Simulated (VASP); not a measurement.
# Be3ZnTe3Se (Pmm2) in VASP: a series of runs

Runs on Be3ZnTe3Se. Level: PBEsol. Tasks: single point.

Program: VASP 6.6.1. These are calculated values, not measurements. Logs are shortened: lines on timing, memory, paths and dates and some standing lists are left out, and cuts for length are marked.

## Step 1: The cell of the first run

It takes space group Pmm2 (No. 25, orthorhombic). Conventional cell: a = 3.963 Å, b = 3.963 Å, c = 11.239 Å, α = 90.00°, β = 90.00°, γ = 90.00°. Zn (site symmetry mm2) has 2 Se at 2.45 Å and 2 Te at 2.58 Å within 3.2 Å. Within 3.2 Å of Be (site symmetry mm2) lie 4 Te at 2.42 to 2.43 Å. Be (site symmetry mm2) has 2 Se at 2.30 Å and 2 Te at 2.43 Å within 3.0 Å. Within 3.2 Å of Be (site symmetry mm2) lie 4 Te at 2.42 to 2.43 Å. Se (site symmetry mm2) has 2 Be at 2.30 Å and 2 Zn at 2.45 Å within 3.0 Å. Te (site symmetry mm2) has 4 Be at 2.43 Å within 3.2 Å. Te (site symmetry mm2) has 4 Be at 2.42 to 2.43 Å within 3.2 Å. Within 3.2 Å of Te (site symmetry mm2) lie 2 Be at 2.42 Å and 2 Zn at 2.58 Å.

## Step 2: Single point, PBEsol

Input file INCAR:

```
SYSTEM = Be3ZnTe3Se
ALGO = Normal
EDIFF = 1E-6
ENCUT = 520
GGA = PS
GGA_COMPAT = .FALSE.
ISIF = 2
ISMEAR = -1
LASPH = .TRUE.
LCHARG = .TRUE.
LELF = .TRUE.
LREAL = .FALSE.
LVHAR = .TRUE.
LWAVE = .FALSE.
NBANDS = 31
NELM = 120
PREC = Accurate
SIGMA = 0.05
```

Input file KPOINTS:

```
k-points
0
G
  6 6 2
  0 0 0
```

Input file POSCAR:

```
Be3ZnTe3Se
1.0
    2.8023610000      2.8023610000      0.0000000000
   -2.8023610000      2.8023610000      0.0000000000
    0.0000000000      0.0000000000     11.2390849390
Zn Be Se Te
1 3 1 3
Direct
    0.0000000000      0.0000000000      0.0155470000
    0.0000000000      0.0000000000      0.4958370000
    0.5000000000      0.5000000000      0.2465620000
    0.5000000000      0.5000000000      0.7454240000
    0.5000000000      0.0000000000      0.1430390000
    0.5000000000      0.0000000000      0.6204670000
    0.0000000000      0.5000000000      0.3714910000
    0.0000000000      0.5000000000      0.8683310000
```

Potentials or basis: VASP PAW PBE potentials, release 64 (Zn, Be, Se, Te).

Command:

```console
cat potpaw_PBE.64/Zn/POTCAR potpaw_PBE.64/Be/POTCAR potpaw_PBE.64/Se/POTCAR potpaw_PBE.64/Te/POTCAR > POTCAR
mpirun -np 1 vasp_std > vasp.out
```

OUTCAR:

```text
SYSTEM = Be3ZnTe3Se
   EDIFF = 1E-6
   ENCUT = 520
   GGA = PS
   ISIF = 2
   ISMEAR = -1
   LASPH = .TRUE.
   LREAL = .FALSE.
   NELM = 120
   PREC = Accurate

 ion  position               nearest neighbor table
   1  0.000  0.000  0.016-   5 2.45   5 2.45   8 2.58   8 2.58
   2  0.000  0.000  0.496-   7 2.42   7 2.42   6 2.43   6 2.43
   3  0.500  0.500  0.247-   5 2.30   5 2.30   7 2.43   7 2.43
   4  0.500  0.500  0.745-   8 2.42   8 2.42   6 2.43   6 2.43
   5  0.500  0.000  0.143-   3 2.30   3 2.30   1 2.45   1 2.45
   6  0.500  0.000  0.620-   2 2.43   2 2.43   4 2.43   4 2.43
   7  0.000  0.500  0.371-   2 2.42   2 2.42   3 2.43   3 2.43
   8  0.000  0.500  0.868-   4 2.42   4 2.42   1 2.58   1 2.58

  LATTYP: Found a simple tetragonal cell.
 ALAT       =     3.9631369329
 C/A-ratio  =     2.8359062857

  Lattice vectors:

 A1 = (   2.8023610000,   2.8023610000,   0.0000000000)
 A2 = (  -2.8023610000,   2.8023610000,   0.0000000000)
 A3 = (   0.0000000000,   0.0000000000,  11.2390849390)

Analysis of symmetry for initial positions (statically):
=====================================================================
 Subroutine PRICEL returns:
 Original cell was already a primitive cell.

 Routine SETGRP: Setting up the symmetry group for a
 simple tetragonal supercell.

 Subroutine GETGRP returns: Found  4 space group operations
 (whereof  4 operations were pure point group operations)
 out of a pool of 16 trial point group operations.

The static configuration has the point symmetry C_2v.

Analysis of symmetry for dynamics (positions and initial velocities):
=====================================================================
 Subroutine PRICEL returns:
 Original cell was already a primitive cell.

 Routine SETGRP: Setting up the symmetry group for a
 simple tetragonal supercell.

 Subroutine GETGRP returns: Found  4 space group operations
 (whereof  4 operations were pure point group operations)
 out of a pool of 16 trial point group operations.

The dynamic configuration has the point symmetry C_2v.

 Subroutine INISYM returns: Found  4 space group operations
 (whereof  4 operations are pure point group operations),
 and found     1 'primitive' translations

----------------------------------------------------------------------------------------

                                     Primitive cell

  volume of cell :     176.5262

  direct lattice vectors                    reciprocal lattice vectors
     2.802361000  2.802361000  0.000000000     0.178420981  0.178420981  0.000000000
    -2.802361000  2.802361000  0.000000000    -0.178420981  0.178420981  0.000000000
     0.000000000  0.000000000 11.239084939     0.000000000  0.000000000  0.088975215

  length of vectors
     3.963136933  3.963136933 11.239084939     0.252325372  0.252325372  0.088975215

  position of ions in fractional coordinates (direct lattice)
     0.000000000  0.000000000  0.015547000
     0.000000000  0.000000000  0.495837000
     0.500000000  0.500000000  0.246562000
     0.500000000  0.500000000  0.745424000
     0.500000000  0.000000000  0.143039000
     0.500000000  0.000000000  0.620467000
     0.000000000  0.500000000  0.371491000
     0.000000000  0.500000000  0.868331000

  ion indices of the primitive-cell ions
   primitive index   ion index
                 1           1
                 2           2
                 3           3
                 4           4
                 5           5
                 6           6
                 7           7
                 8           8

----------------------------------------------------------------------------------------

 KPOINTS: k-points

Automatic generation of k-mesh.
 Grid dimensions read from file:
 generate k-points for:    6    6    2

 Generating k-lattice:

  Cartesian coordinates                     Fractional coordinates (reciprocal lattice)
     0.029736830  0.029736830  0.000000000     0.166666667  0.000000000  0.000000000
    -0.029736830  0.029736830  0.000000000     0.000000000  0.166666667  0.000000000
     0.000000000  0.000000000  0.044487608     0.000000000  0.000000000  0.500000000

  Length of vectors
     0.042054229  0.042054229  0.044487608

  Shift w.r.t. Gamma in fractional coordinates (k-lattice)
     0.000000000  0.000000000  0.000000000

 Subroutine IBZKPT returns following result:
 ===========================================

 Found     32 irreducible k-points:

 Following reciprocal coordinates:
            Coordinates               Weight
  0.000000  0.000000  0.000000      1.000000
  0.166667  0.000000  0.000000      2.000000
  0.000000  0.166667  0.000000      2.000000
  0.333333  0.000000  0.000000      2.000000
  0.000000  0.333333  0.000000      2.000000
  0.500000  0.000000  0.000000      1.000000
[... 16 lines left out ...]
  0.000000  0.500000  0.500000      1.000000
  0.166667  0.166667  0.500000      4.000000
 [... further k-points ...]
   k-points           NKPTS =     32   k-points in BZ     NKDIM =     32   number of bands    NBANDS=     31
   number of dos      NEDOS =    301   number of ions     NIONS =      8
   total plane-waves  NPLWV =  75600
   dimension x,y,z NGX =    30 NGY =   30 NGZ =   84
   dimension x,y,z NGXF=    60 NGYF=   60 NGZF=  168
   ions per type =               1   3   1   3
   NGX,Y,Z   is equivalent  to a cutoff of  12.58, 12.58, 12.43 a.u.
   NGXF,Y,Z  is equivalent  to a cutoff of  25.17, 25.17, 24.85 a.u.
 SYSTEM =  Be3ZnTe3Se
   PREC   = accura    normal or accurate (medium, high low for compatibility)
   ISTART =      0    job   : 0-new  1-cont  2-samecut
   ICHARG =      2    charge: 1-file 2-atom 10-const
   ISPIN  =      1    spin polarized calculation?
   LNONCOLLINEAR =      F non collinear calculations
   LSORBIT =      F    spin-orbit coupling
   LASPH  =      T    aspherical Exc in radial PAW
   ENCUT  =  520.0 eV  38.22 Ry    6.18 a.u.   7.37  7.37 20.90*2*pi/ulx,y,z
   NELM   =    120;   NELMIN=  2; NELMDL= -5     # of ELM steps
   EDIFF  = 0.1E-05   stopping-criterion for ELM
   LREAL  =      F    real-space projection
   EDIFFG = 0.1E-04   stopping-criterion for IOM
   NSW    =      0    number of steps for IOM
   IBRION =     -1    ionic relax: 0-MD 1-quasi-New 2-CG
   NFREE  =      0    steps in history (QN), initial steepest desc. (CG)
   ISIF   =      2    stress and relaxation
   ISYM   =      2    0-nonsym 1-usesym 2-fastsym
   POTIM  = 0.5000    time-step for ionic-motion
   TEBEG  =    0.0;   TEEND  =   0.0 temperature during run
   PSTRESS=    0.0 pullay stress
   NELECT =      42.0000    total number of electrons
   NUPDOWN=      -1.0000    fix difference up-down
   EMIN   =  10.00;   EMAX   =-10.00  energy-range for DOS
   EFERMI =   0.00;   METHOD = LEGACY
   ISMEAR =    -1;   SIGMA  =   0.05  broadening in eV -4-tet -1-fermi 0-gaus
   EFERMI_NEDOS =   21; number of points for ismear=-14 and -15
   IALGO  =     38    algorithm
   IMIX   =      4    mixing-type and parameters
     AMIX     =   0.40;   BMIX     =  1.00
     AMIX_MAG =   1.60;   BMIX_MAG =  1.00
  volume/ion in A,a.u.               =      22.07       148.91
  Fermi-wavevector in a.u.,A,eV,Ry     =   1.014429  1.916992 14.001289  1.029066
  Thomas-Fermi vector in A             =   2.147656
   LORBIT       =      0    0 simple, 1 ext, 2 COOP (PROOUT), +10 PAW based schemes
   GGA     = PS    functional components
   LHFCALC =     F    Hartree Fock is set to
   AEXX    =    0.0000 exact exchange contribution
   IVDW    =     0    specifies the selected vdW correction
   LEPSILON=     F    determine dielectric tensor
   LRPA    =     F    only Hartree local field effects (RPA)
 non-spin polarized calculation
  energy-cutoff  :      520.00
  volume of cell :      176.53
 maximum number of plane-waves:      4801
 NGX is ok and might be reduce to    30

 number of electron      41.9999997 magnetization

 Free energy of the ion-electron system (eV)
  ---------------------------------------------------
  ext. energy  EPLUGINS =         0.00000000
  ---------------------------------------------------
  free energy    TOTEN  =       -31.40087385 eV

  energy without entropy =      -31.40087384  energy(sigma->0) =      -31.40087384

 E-fermi :   5.3724     XC(G=0):  -9.3559

 val. band max:        4.5188689123   @ k =   0.0000   0.0000   0.0000
 cond. band min:       6.2147139876   @ k =   0.0000   0.0000   0.0000
 fundamental gap:      1.6958450753
 Fermi energy:         5.3723782806

 k-point     1 :       0.0000    0.0000    0.0000
  band No.  band energies     occupation
      1      -9.1122      2.00000
      2      -7.7067      2.00000
      3      -7.2352      2.00000
      4      -6.3804      2.00000
      5      -2.6037      2.00000
      6      -2.5381      2.00000
[... 23 lines left out ...]
     30       8.8689      0.00000
     31       8.9703      0.00000

 k-point     2 :       0.1667    0.0000    0.0000
  band No.  band energies     occupation
      1      -9.0108      2.00000
      2      -7.5571      2.00000
      3      -7.1058      2.00000
      4      -6.3543      2.00000
      5      -2.6057      2.00000
      6      -2.5326      2.00000
[... 23 lines left out ...]
     30       9.5146      0.00000
     31       9.7021      0.00000

 k-point     3 :       0.0000    0.1667    0.0000
  band No.  band energies     occupation
      1      -9.0184      2.00000
      2      -7.5556      2.00000
      3      -7.1056      2.00000
      4      -6.3512      2.00000
      5      -2.5982      2.00000
      6      -2.5621      2.00000
[... 703 lines left out ...]
     30       9.4316      0.00000
     31       9.5942      0.00000

 k-point    24 :       0.1667    0.1667    0.5000
  band No.  band energies     occupation
      1      -8.9202      2.00000
      2      -7.4651      2.00000
      3      -6.8636      2.00000
      4      -6.3733      2.00000
      5      -2.5956      2.00000
      6      -2.5410      2.00000
[... 23 lines left out ...]
     30       9.3588      0.00000
     31       9.7725      0.00000

 [... further k-points ...]

------------------------ aborting loop because EDIFF is reached ----------------------------------------

  FORCE on cell =-STRESS in cart. coord.  units (eV):
  Direction    XX          YY          ZZ          XY          YZ          ZX
  --------------------------------------------------------------------------------------
  -------------------------------------------------------------------------------------
  Total        0.3020390      0.3020390      0.2663985      0.1866024      0.0000000      0.0000000
  in kB        2.7413497      2.7413497      2.4178713      1.6936309      0.0000000      0.0000000
  external PRESSURE =       2.6335236 kB  Pullay stress =       0.0000000 kB

 VOLUME and BASIS-vectors are now :
 -----------------------------------------------------------------------------
  energy-cutoff  :      520.00
  volume of cell :      176.53
      direct lattice vectors                 reciprocal lattice vectors
     2.802361000  2.802361000  0.000000000     0.178420981  0.178420981  0.000000000
    -2.802361000  2.802361000  0.000000000    -0.178420981  0.178420981  0.000000000
     0.000000000  0.000000000 11.239084939     0.000000000  0.000000000  0.088975215

 POSITION                                       TOTAL-FORCE (eV/Angst)
 -----------------------------------------------------------------------------------
      0.00000      0.00000      0.17473         0.000000      0.000000     -0.004438
      0.00000      0.00000      5.57275         0.000000      0.000000      0.001166
      0.00000      2.80236      2.77113         0.000000      0.000000     -0.011978
      0.00000      2.80236      8.37788         0.000000      0.000000      0.003367
      1.40118      1.40118      1.60763        -0.000000     -0.000000      0.011811
      1.40118      1.40118      6.97348        -0.000000     -0.000000     -0.003257
     -1.40118      1.40118      4.17522         0.000000      0.000000     -0.002076
     -1.40118      1.40118      9.75925         0.000000      0.000000      0.005403
 -----------------------------------------------------------------------------------
    total drift:                                0.000000      0.000000      0.002052

  FREE ENERGIE OF THE ION-ELECTRON SYSTEM (eV)
  ---------------------------------------------------
  free  energy   TOTEN  =       -31.4008738465 eV

  energy  without entropy=      -31.4008738434  energy(sigma->0) =      -31.40087384
```

It took 3.1 min on 1 thread of Intel Xeon (Emerald Rapids), shared host; peak memory 0.39 GiB.

What came out:

| Item | Value |
| --- | --- |
| Free energy | -31.4009 eV |
| Pressure | 0.3 GPa |
| Largest force | 0.012 eV/Å |
| Band gap on the k mesh | 1.70 eV |

Forces in eV/Å, atoms in the order of the input:
```
Zn   0.000  0.000 -0.004
Be   0.000  0.000  0.001
Be   0.000  0.000 -0.012
Be   0.000  0.000  0.003
Se   0.000  0.000  0.012
Te   0.000  0.000 -0.003
Te   0.000  0.000 -0.002
Te   0.000  0.000  0.005
```

Stress tensor (GPa, compression positive):
```
0.27 0.17 0.00
0.17 0.27 0.00
0.00 0.00 0.24
```

Levels at points of the mesh, in eV from the valence-band top:
| k point | band 19 | band 20 | band 21 | band 22 | band 23 | band 24 |
| --- | --- | --- | --- | --- | --- | --- |
| (0.00, 0.00, 0.00) | -0.32 | -0.18 | 0.00 | 1.70 | 2.32 | 2.47 |
| (0.50, 0.00, 0.00) | -1.28 | -1.24 | -0.40 | 2.43 | 2.68 | 3.47 |
| (0.00, 0.50, 0.00) | -1.29 | -1.28 | -1.23 | 2.02 | 3.05 | 3.64 |
| (0.50, 0.50, 0.00) | -2.92 | -2.70 | -2.63 | 1.79 | 1.87 | 2.13 |
| (0.00, 0.00, 0.50) | -0.98 | -0.63 | -0.30 | 1.84 | 2.04 | 2.82 |
| (0.50, 0.00, 0.50) | -1.29 | -1.28 | -0.41 | 2.77 | 3.32 | 3.51 |
| (0.00, 0.50, 0.50) | -1.30 | -1.28 | -1.25 | 2.60 | 3.52 | 3.57 |
| (0.50, 0.50, 0.50) | -3.14 | -3.11 | -2.91 | 2.70 | 2.83 | 2.84 |

Caveat: the PAW data sets were made with another functional, which shifts forces and pressure a little; spin-orbit coupling is left out, which moves the levels of the heavy elements. A k mesh can miss the band edges.

## Step 3: Single point, PBEsol

Input file INCAR:

```
PREC = Accurate
ENCUT = 520
EDIFF = 1E-6
ISMEAR = -1
SIGMA = 0.05
LREAL = F
LASPH = T
NELM = 120
ALGO = Normal
ISIF = 2
LWAVE = F
LCHARG = F
GGA = PS
NBANDS = 31
GGA_COMPAT = F
```

Input file KPOINTS:

```
regular mesh
0
Gamma
  6 6 2
```

Input file POSCAR:

```
Be3ZnTe3Se
1.0
    2.8023610000      2.8023610000      0.0000000000
   -2.8023610000      2.8023610000      0.0000000000
    0.0000000000      0.0000000000     11.2345130000
Zn Be Se Te
1 3 1 3
Direct
    0.0000000000      0.0000000000      0.0000000000
    0.0000000000      0.0000000000      0.5011160000
    0.5000000000      0.5000000000      0.2516740000
    0.5000000000      0.5000000000      0.7505580000
    0.5000000000      0.0000000000      0.1258370000
    0.5000000000      0.0000000000      0.6258370000
    0.0000000000      0.5000000000      0.3763950000
    0.0000000000      0.5000000000      0.8752790000
```

Potentials or basis: VASP PAW PBE potentials, release 64 (Zn, Be, Se, Te).

Command:

```console
cat potpaw_PBE.64/Zn/POTCAR potpaw_PBE.64/Be/POTCAR potpaw_PBE.64/Se/POTCAR potpaw_PBE.64/Te/POTCAR > POTCAR
mpirun -np 1 vasp_std > vasp.out
```

It took 2.7 min on 1 thread of Intel Xeon (Emerald Rapids), shared host; peak memory 0.38 GiB.

Results (log left out):

- Free energy: -31.0590 eV
- Pressure: 1.3 GPa
- Largest force: 1.635 eV/Å
- Band gap on the k mesh: 1.74 eV (least direct gap 1.88 eV)

Forces on the atoms (eV/Å):
```
Zn   0.000  0.000  1.434
Be   0.000  0.000  0.001
Be   0.000  0.000 -0.902
Be   0.000  0.000 -0.010
Se   0.000  0.000  1.306
Te   0.000  0.000 -0.014
Te   0.000  0.000 -0.179
Te   0.000  0.000 -1.635
```

Stress tensor (GPa, compression positive):
```
 1.41 -0.90  0.00
-0.90  1.41  0.00
 0.00  0.00  0.96
```

Levels at points of the mesh, in eV from the valence-band top:
| k point | band 19 | band 20 | band 21 | band 22 | band 23 | band 24 |
| --- | --- | --- | --- | --- | --- | --- |
| (0.00, 0.00, 0.00) | -0.11 | -0.10 | 0.00 | 1.88 | 2.47 | 2.63 |
| (0.50, 0.00, 0.00) | -1.22 | -1.08 | -0.74 | 2.63 | 2.98 | 3.69 |
| (0.00, 0.50, 0.00) | -1.19 | -1.18 | -1.16 | 2.35 | 3.18 | 3.71 |
| (0.50, 0.50, 0.00) | -2.73 | -2.66 | -2.64 | 1.74 | 2.13 | 2.58 |
| (0.00, 0.00, 0.50) | -0.75 | -0.68 | -0.43 | 2.04 | 2.17 | 2.97 |
| (0.50, 0.00, 0.50) | -1.24 | -1.21 | -0.74 | 3.19 | 3.57 | 3.62 |
| (0.00, 0.50, 0.50) | -1.24 | -1.21 | -1.19 | 3.00 | 3.62 | 3.63 |
| (0.50, 0.50, 0.50) | -3.00 | -2.99 | -2.97 | 2.69 | 2.81 | 2.97 |

Caveat: the PAW data sets were made with another functional, which shifts forces and pressure a little; spin-orbit coupling is left out, which moves the levels of the heavy elements. A k mesh can miss the band edges.
